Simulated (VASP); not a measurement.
# N (P6_3/mmc) in VASP: single point with r2SCAN

Aim: the single point of N with r2SCAN.

All numbers are computed with VASP 6.6.1; they aren't measurements. Logs are shortened: lines on timing, memory, paths and dates and some standing lists are left out, and cuts for length are marked.

## Step 1: The cell of the first run

Symmetry: P6_3/mmc, No. 194, hexagonal system. The conventional cell has a = 3.738 Å, b = 3.738 Å, c = 6.067 Å, α = 90.00°, β = 90.00°, γ = 120.00°. N (site symmetry -6m2) has 12 N at 3.72 to 3.74 Å within 4.9 Å.

## Step 2: Single point, r2SCAN (strained)

Input file POSCAR:

```
N
1.0
    3.7380531492      0.0000000000      0.0000000000
   -1.8690265746      3.2372489880      0.0000000000
    0.0000000000      0.0000000000      6.0669945000
N
2
Direct
    0.3333333333      0.6666666667      0.2500000000
    0.6666666667      0.3333333333      0.7500000000
```

Input file INCAR.step1:

```
SYSTEM = N
PREC     = Accurate       ! precision mode
ENCUT    = 520            ! plane-wave cutoff, eV
ISMEAR   = 0              ! smearing method
SIGMA    = 0.1            ! smearing width, eV
LREAL    = .False.        ! projectors in reciprocal space
LASPH    = .True.         ! aspherical terms in the spheres
NELM     = 80             ! most SCF steps
NBANDS   = 12             ! bands
GGA      = PE             ! functional
ALGO     = Normal         ! electronic algorithm
EDIFF    = 1E-4           ! SCF threshold, eV
LWAVE    = .True.         ! write WAVECAR
LCHARG   = .False.        ! write CHGCAR
```

Input file INCAR.step2:

```
SYSTEM = N
PREC     = Accurate       ! precision mode
ENCUT    = 520            ! plane-wave cutoff, eV
EDIFF    = 1E-6           ! SCF threshold, eV
ISMEAR   = 0              ! smearing method
SIGMA    = 0.1            ! smearing width, eV
LREAL    = .False.        ! projectors in reciprocal space
LASPH    = .True.         ! aspherical terms in the spheres
NELM     = 80             ! most SCF steps
ALGO     = Normal         ! electronic algorithm
ISIF     = 2              ! what is computed and relaxed
LWAVE    = .False.        ! write WAVECAR
LCHARG   = .False.        ! write CHGCAR
METAGGA  = R2SCAN         ! meta-GGA
LMIXTAU  = .True.       
NBANDS   = 12             ! bands
ISTART   = 1
```

Input file KPOINTS:

```
regular mesh
0
Gamma
  15 15 8
  0 0 0
```

Potentials or basis: VASP PAW PBE potentials, release 64 (N).

Run with:

```sh
$ cat potpaw_PBE.64/N/POTCAR > POTCAR
$ cp INCAR.step1 INCAR
$ mpirun -np 1 vasp_std > vasp.out
$ cp INCAR.step2 INCAR
$ mpirun -np 1 vasp_std > vasp.out
```

OUTCAR:

```text
SYSTEM = N
   PREC = Accurate
   ENCUT = 520
   EDIFF = 1E-6
   ISMEAR = 0
   LREAL = .False.
   LASPH = .True.
   NELM = 80
   ISIF = 2
   METAGGA = R2SCAN
   ISTART = 1

 ion  position               nearest neighbor table
   1  0.333  0.667  0.250-
   2  0.667  0.333  0.750-

  LATTYP: Found a hexagonal cell.
 ALAT       =     3.7380531492
 C/A-ratio  =     1.6230359114

  Lattice vectors:

 A1 = (   3.7380531492,   0.0000000000,   0.0000000000)
 A2 = (  -1.8690265746,   3.2372489880,   0.0000000000)
 A3 = (   0.0000000000,   0.0000000000,   6.0669945000)

Analysis of symmetry for initial positions (statically):
=====================================================================
 Subroutine PRICEL returns:
 Original cell was already a primitive cell.

 Routine SETGRP: Setting up the symmetry group for a
 hexagonal supercell.

 Subroutine GETGRP returns: Found 24 space group operations
 (whereof 12 operations were pure point group operations)
 out of a pool of 24 trial point group operations.

The static configuration has the point symmetry D_3d.
 The point group associated with its full space group is D_6h.

Analysis of symmetry for dynamics (positions and initial velocities):
=====================================================================
 Subroutine PRICEL returns:
 Original cell was already a primitive cell.

 Routine SETGRP: Setting up the symmetry group for a
 hexagonal supercell.

 Subroutine GETGRP returns: Found 24 space group operations
 (whereof 12 operations were pure point group operations)
 out of a pool of 24 trial point group operations.

The dynamic configuration has the point symmetry D_3d.
 The point group associated with its full space group is D_6h.

 Subroutine INISYM returns: Found 24 space group operations
 (whereof 12 operations are pure point group operations),
 and found     1 'primitive' translations

----------------------------------------------------------------------------------------

                                     Primitive cell

  volume of cell :      73.4168

  direct lattice vectors                    reciprocal lattice vectors
     3.738053149  0.000000000  0.000000000     0.267518936  0.154452130  0.000000000
    -1.869026575  3.237248988  0.000000000     0.000000000  0.308904259  0.000000000
     0.000000000  0.000000000  6.066994500     0.000000000  0.000000000  0.164826258

  length of vectors
     3.738053149  3.738053149  6.066994500     0.308904259  0.308904259  0.164826258

  position of ions in fractional coordinates (direct lattice)
     0.333333333  0.666666667  0.250000000
     0.666666667  0.333333333  0.750000000

  ion indices of the primitive-cell ions
   primitive index   ion index
                 1           1
                 2           2

----------------------------------------------------------------------------------------

 KPOINTS: regular mesh

Automatic generation of k-mesh.
 Grid dimensions read from file:
 generate k-points for:   15   15    8

 Generating k-lattice:

  Cartesian coordinates                     Fractional coordinates (reciprocal lattice)
     0.017834596  0.010296809  0.000000000     0.066666667  0.000000000  0.000000000
     0.000000000  0.020593617  0.000000000     0.000000000  0.066666667  0.000000000
     0.000000000  0.000000000  0.020603282     0.000000000  0.000000000  0.125000000

  Length of vectors
     0.020593617  0.020593617  0.020603282

  Shift w.r.t. Gamma in fractional coordinates (k-lattice)
     0.000000000  0.000000000  0.000000000

 Subroutine IBZKPT returns following result:
 ===========================================

 Found    135 irreducible k-points:

 Following reciprocal coordinates:
            Coordinates               Weight
  0.000000  0.000000  0.000000      1.000000
  0.066667 -0.000000  0.000000      6.000000
  0.133333  0.000000  0.000000      6.000000
  0.200000  0.000000  0.000000      6.000000
  0.266667  0.000000  0.000000      6.000000
  0.333333  0.000000  0.000000      6.000000
[... 16 lines left out ...]
  0.333333  0.200000  0.000000     12.000000
  0.400000  0.200000  0.000000      6.000000
 [... further k-points ...]
   k-points           NKPTS =    135   k-points in BZ     NKDIM =    135   number of bands    NBANDS=     12
   number of dos      NEDOS =    301   number of ions     NIONS =      2
   total plane-waves  NPLWV =  37632
   dimension x,y,z NGX =    28 NGY =   28 NGZ =   48
   dimension x,y,z NGXF=    56 NGYF=   56 NGZF=   96
   ions per type =               2
   NGX,Y,Z   is equivalent  to a cutoff of  12.45, 12.45, 13.15 a.u.
   NGXF,Y,Z  is equivalent  to a cutoff of  24.91, 24.91, 26.31 a.u.
 SYSTEM =  N
   PREC   = accura    normal or accurate (medium, high low for compatibility)
   ISTART =      1    job   : 0-new  1-cont  2-samecut
   ICHARG =      0    charge: 1-file 2-atom 10-const
   ISPIN  =      1    spin polarized calculation?
   LNONCOLLINEAR =      F non collinear calculations
   LSORBIT =      F    spin-orbit coupling
   LASPH  =      T    aspherical Exc in radial PAW
   ENCUT  =  520.0 eV  38.22 Ry    6.18 a.u.   6.95  6.95 11.28*2*pi/ulx,y,z
   NELM   =     80;   NELMIN=  2; NELMDL=  0     # of ELM steps
   EDIFF  = 0.1E-05   stopping-criterion for ELM
   LREAL  =      F    real-space projection
   EDIFFG = 0.1E-04   stopping-criterion for IOM
   NSW    =      0    number of steps for IOM
   IBRION =     -1    ionic relax: 0-MD 1-quasi-New 2-CG
   NFREE  =      0    steps in history (QN), initial steepest desc. (CG)
   ISIF   =      2    stress and relaxation
   ISYM   =      2    0-nonsym 1-usesym 2-fastsym
   POTIM  = 0.5000    time-step for ionic-motion
   TEBEG  =    0.0;   TEEND  =   0.0 temperature during run
   PSTRESS=    0.0 pullay stress
   NELECT =      10.0000    total number of electrons
   NUPDOWN=      -1.0000    fix difference up-down
   EMIN   =  10.00;   EMAX   =-10.00  energy-range for DOS
   EFERMI =   0.00;   METHOD = LEGACY
   ISMEAR =     0;   SIGMA  =   0.10  broadening in eV -4-tet -1-fermi 0-gaus
   EFERMI_NEDOS =   21; number of points for ismear=-14 and -15
   IALGO  =     38    algorithm
   IMIX   =      4    mixing-type and parameters
     AMIX     =   0.40;   BMIX     =  1.00
     AMIX_MAG =   1.60;   BMIX_MAG =  1.00
  volume/ion in A,a.u.               =      36.71       247.72
  Fermi-wavevector in a.u.,A,eV,Ry     =   0.842319  1.591752  9.653344  0.709501
  Thomas-Fermi vector in A             =   1.957006
   LORBIT       =      0    0 simple, 1 ext, 2 COOP (PROOUT), +10 PAW based schemes
   METAGGA = R2SCAN    functional components
   LHFCALC =     F    Hartree Fock is set to
   AEXX    =    0.0000 exact exchange contribution
   IVDW    =     0    specifies the selected vdW correction
   LEPSILON=     F    determine dielectric tensor
   LRPA    =     F    only Hartree local field effects (RPA)
 non-spin polarized calculation
 Gauss-broadening in eV      SIGMA  =   0.10
  energy-cutoff  :      520.00
  volume of cell :       73.42
 maximum number of plane-waves:      1996
 NGX is ok and might be reduce to    28

 number of electron      10.0000000 magnetization

 Free energy of the ion-electron system (eV)
  ---------------------------------------------------
  ext. energy  EPLUGINS =         0.00000000
  ---------------------------------------------------
  free energy    TOTEN  =        -2.00577494 eV

  energy without entropy =       -1.94730176  energy(sigma->0) =       -1.97653835

 E-fermi :  -5.2915     XC(G=0):  -5.9291

 val. band max:       -5.2930820880   @ k =   0.4667   0.0667   0.3750
 cond. band min:      -5.2889447776   @ k =   0.2000   0.2000   0.3750
 fundamental gap:      0.0041373104
 Fermi energy:        -5.2914540232

 k-point     1 :       0.0000    0.0000    0.0000
  band No.  band energies     occupation
      1     -18.0679      2.00000
      2     -17.8188      2.00000
      3      -6.1025      2.00000
      4      -5.0336      0.00027
      5      -5.0336      0.00027
      6      -4.9139      0.00000
      7      -4.9139      0.00000
      8      -4.9029      0.00000
      9       1.9943      0.00000
     10       5.8470      0.00000
     11       6.1688      0.00000
     12      12.4479      0.00000

 k-point     2 :       0.0667   -0.0000    0.0000
  band No.  band energies     occupation
      1     -18.0589      2.00000
      2     -17.8146      2.00000
      3      -6.0838      2.00000
      4      -5.0746      0.00217
      5      -5.0457      0.00051
      6      -4.9600      0.00000
      7      -4.9175      0.00000
      8      -4.9077      0.00000
      9       2.0912      0.00000
     10       5.9360      0.00000
     11       6.1781      0.00000
     12      11.4950      0.00000

 k-point     3 :       0.1333    0.0000    0.0000
  band No.  band energies     occupation
      1     -18.0331      2.00000
      2     -17.8029      2.00000
      3      -6.0292      2.00000
      4      -5.1931      0.16436
      5      -5.0818      0.00302
      6      -5.0785      0.00260
      7      -4.9288      0.00000
      8      -4.9227      0.00000
      9       2.3689      0.00000
     10       6.1895      0.00000
     11       6.2079      0.00000
     12      10.3801      0.00000

 k-point     4 :       0.2000    0.0000    0.0000
  band No.  band energies     occupation
      1     -17.9940      2.00000
      2     -17.7863      2.00000
      3      -5.9439      2.00000
      4      -5.3718      1.74391
      5      -5.2420      0.48443
      6      -5.1240      0.01784
      7      -4.9492      0.00000
      8      -4.9478      0.00000
      9       2.7945      0.00000
     10       6.2641      0.00000
     11       6.5682      0.00000
     12       9.3428      0.00000

 k-point     5 :       0.2667    0.0000    0.0000
  band No.  band energies     occupation
      1     -17.9467      2.00000
      2     -17.7689      2.00000
      3      -5.8360      2.00000
      4      -5.5752      1.99994
      5      -5.4089      1.90333
      6      -5.1735      0.09524
      7      -4.9884      0.00002
      8      -4.9715      0.00001
      9       3.3291      0.00000
     10       6.3528      0.00000
     11       7.0078      0.00000
     12       8.4031      0.00000
[... 228 lines left out ...]
      1     -17.8861      2.00000
      2     -17.7519      2.00000
      3      -5.6886      2.00000
      4      -5.6881      2.00000
      5      -5.5941      1.99998
      6      -5.2601      0.65764
      7      -5.1115      0.01092
      8      -5.0526      0.00073
      9       4.0822      0.00000
     10       6.5344      0.00000
     11       7.4619      0.00000
     12       7.7391      0.00000

 k-point    22 :       0.2667    0.2000    0.0000
  band No.  band energies     occupation
      1     -17.8453      2.00000
      2     -17.7460      2.00000
      3      -5.7916      2.00000
      4      -5.6431      2.00000
      5      -5.5795      1.99995
      6      -5.3486      1.58086
      7      -5.1732      0.09436
      8      -5.1112      0.01082
      9       4.6753      0.00000
     10       6.7064      0.00000
     11       7.1923      0.00000
     12       7.5906      0.00000

 k-point    23 :       0.3333    0.2000    0.0000
  band No.  band energies     occupation
      1     -17.8126      2.00000
      2     -17.7469      2.00000
      3      -5.8624      2.00000
      4      -5.6550      2.00000
      5      -5.4817      1.99286
      6      -5.4289      1.94812
      7      -5.2134      0.26939
      8      -5.1745      0.09803
      9       5.2884      0.00000
     10       6.6281      0.00000
     11       6.8827      0.00000
     12       7.5706      0.00000

 k-point    24 :       0.4000    0.2000    0.0000
  band No.  band energies     occupation
      1     -17.7984      2.00000
      2     -17.7498      2.00000
      3      -5.8872      2.00000
      4      -5.6524      2.00000
      5      -5.4642      1.98544
      6      -5.4342      1.95653
      7      -5.2273      0.36437
      8      -5.2096      0.24722
      9       5.7369      0.00000
     10       6.1980      0.00000
     11       6.9670      0.00000
     12       7.5458      0.00000

 [... further k-points ...]

------------------------ aborting loop because EDIFF is reached ----------------------------------------

  FORCE on cell =-STRESS in cart. coord.  units (eV):
  Direction    XX          YY          ZZ          XY          YZ          ZX
  --------------------------------------------------------------------------------------
  -------------------------------------------------------------------------------------
  Total       -3.0585914     -3.0585914     -3.0898533      0.0000000      0.0000000      0.0000000
  in kB      -66.7477868    -66.7477868    -67.4300159      0.0000000      0.0000000      0.0000000
  external PRESSURE =     -66.9751965 kB  Pullay stress =       0.0000000 kB

 VOLUME and BASIS-vectors are now :
 -----------------------------------------------------------------------------
  energy-cutoff  :      520.00
  volume of cell :       73.42
      direct lattice vectors                 reciprocal lattice vectors
     3.738053149  0.000000000  0.000000000     0.267518936  0.154452130  0.000000000
    -1.869026575  3.237248988  0.000000000     0.000000000  0.308904259  0.000000000
     0.000000000  0.000000000  6.066994500     0.000000000  0.000000000  0.164826258

 POSITION                                       TOTAL-FORCE (eV/Angst)
 -----------------------------------------------------------------------------------
     -0.00000      2.15817      1.51675         0.000000      0.000000      0.000000
      1.86903      1.07908      4.55025        -0.000000     -0.000000      0.000000
 -----------------------------------------------------------------------------------
    total drift:                                0.000000     -0.000000      0.000000

  FREE ENERGIE OF THE ION-ELECTRON SYSTEM (eV)
  ---------------------------------------------------
  free  energy   TOTEN  =        -2.0057749395 eV

  energy  without entropy=       -1.9473017609  energy(sigma->0) =       -1.97653835
```

Run time: 6.5 min. Hardware: 1 thread of Intel Xeon Platinum 8488C (Sapphire Rapids), shared host; peak memory 0.24 GiB.

Results:

```
Free energy            : -2.0058 eV
Pressure               : -6.7 GPa
Band gap on the k mesh : zero (bands 5 and 6 overlap by 0.62 eV)
```

Levels at points of the mesh, in eV from the Fermi level:
| k point | band 2 | band 3 | band 4 | band 5 | band 6 | band 7 | band 8 | band 9 |
| --- | --- | --- | --- | --- | --- | --- | --- | --- |
| (0.00, 0.00, 0.00) | -12.53 | -0.81 | 0.26 | 0.26 | 0.38 | 0.38 | 0.39 | 7.29 |
| (0.00, 0.00, 0.50) | -12.65 | -0.26 | -0.26 | 0.32 | 0.32 | 0.32 | 0.32 | 8.62 |

Caveat: the cell differs from its parent crystal (strained); the cell stands under tension; the nearest neighbours stand farther apart than a usual bond; the PAW data sets were made with another functional, which shifts forces and pressure a little.
